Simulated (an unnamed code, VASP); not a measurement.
Two plane-wave programs on BN

Contents of INCAR:

```
SYSTEM = BN
PREC     = Accurate       ! precision mode
ENCUT    = 600            ! plane-wave cutoff, eV
EDIFF    = 1E-6           ! SCF threshold, eV
ISMEAR   = 0              ! smearing method
SIGMA    = 0.05           ! smearing width, eV
LREAL    = .FALSE.        ! projectors in reciprocal space
LASPH    = .TRUE.         ! aspherical terms in the spheres
NELM     = 120            ! most SCF steps
ALGO     = Normal         ! electronic algorithm
ISIF     = 2              ! what is computed and relaxed
LWAVE    = .FALSE.        ! write WAVECAR
LCHARG   = .FALSE.        ! write CHGCAR
GGA      = PE             ! functional
NBANDS   = 16             ! bands
GGA_COMPAT= .FALSE.
```

The input KPOINTS:

```
regular mesh
0
G
  10 10 6
  0 0 0
```

Contents of POSCAR:

```
BN
1.0
    0.0000000000     -1.8130010000     -1.8130010000
    0.0000000000      1.8130010000     -1.8130010000
    3.6260020000      0.0000000000      0.0000000000
B N
2 2
Direct
    0.5068946459      0.4931053541      0.5000000000
   -0.0068946459      0.0068946459      0.0000000000
    0.0061256804      0.5061256804      0.2500000000
    0.4938743196     -0.0061256804      0.7500000000
```

Input for the unnamed code:

```yaml
crystal:
  lattice:
    - [0.0, -1.813001, -1.813001]
    - [0.0, 1.813001, -1.813001]
    - [3.626002, 0.0, 0.0]
  atoms:
    - { symbol: B, position: [0.5068946459, 0.4931053541, 0.5] }
    - { symbol: B, position: [-0.0068946459, 0.0068946459, 0.0] }
    - { symbol: "N", position: [0.0061256804, 0.5061256804, 0.25] }
    - { symbol: "N", position: [0.4938743196, -0.0061256804, 0.75] }
basis:
  ecutwfc: 420
kpoints:
  mp_grid: { grid: [10, 10, 6] }
hamiltonian:
  xc: pbe
scf:
  occupations: { method: gaussian, width: 0.05 }
output:
  forces: true
  stress: true
  eigenvalues: true
```

Change from the starting cell: mode 4 (694.6 1/cm) frozen in, largest displacement +0.025 Å.

Alike in both runs: task single point; functional PBE; k mesh 10 × 10 × 6; occupations gaussian, width 0.05 eV; no spin polarisation.

|  | VASP | unnamed code |
| --- | --- | --- |
| version | VASP 6.6.1 | unnamed code |
| potentials or method | VASP PAW PBE potentials, release 64 (B, N) | scalar-relativistic, plane waves, PAW |
| plane-wave cutoff (eV) | 600 | 420 |
| valence electrons in the cell | 16 | 16 |

The unnamed code gave:

```
gap on the k mesh at the Fermi level (eV)                     : 4.44
least direct gap on the mesh (eV)                             : 4.45
pressure (GPa)                                                : -0.4
traceless stress, the component that is largest in VASP (GPa) : 0.13
rms of the force components (eV/Å)                            : 0.299
```

**Question.** Which values does VASP return?

**Answer.** gap on the k mesh at the Fermi level (eV): 4.43; least direct gap on the mesh (eV): 4.44; pressure (GPa): -0.5; traceless stress, the component that is largest in VASP (GPa): 0.13; rms of the force components (eV/Å): 0.299.

Atom by atom the forces differ by 0.001 eV/Å (rms over components).

Cost of the runs:

- unnamed code: 1.4 s of wall time on 2 threads of an Arm Neoverse V2, started by `dft run input.yaml --threads 2 --pin off --max-ram 5120MiB --backend cpu --events-out ev --progress --plain --runs-dir out`.

Each run was timed once on a host shared with other jobs, which can slow it. A time includes anything else that the run computed. The unnamed code was a development build. These times show the scale of the cost.
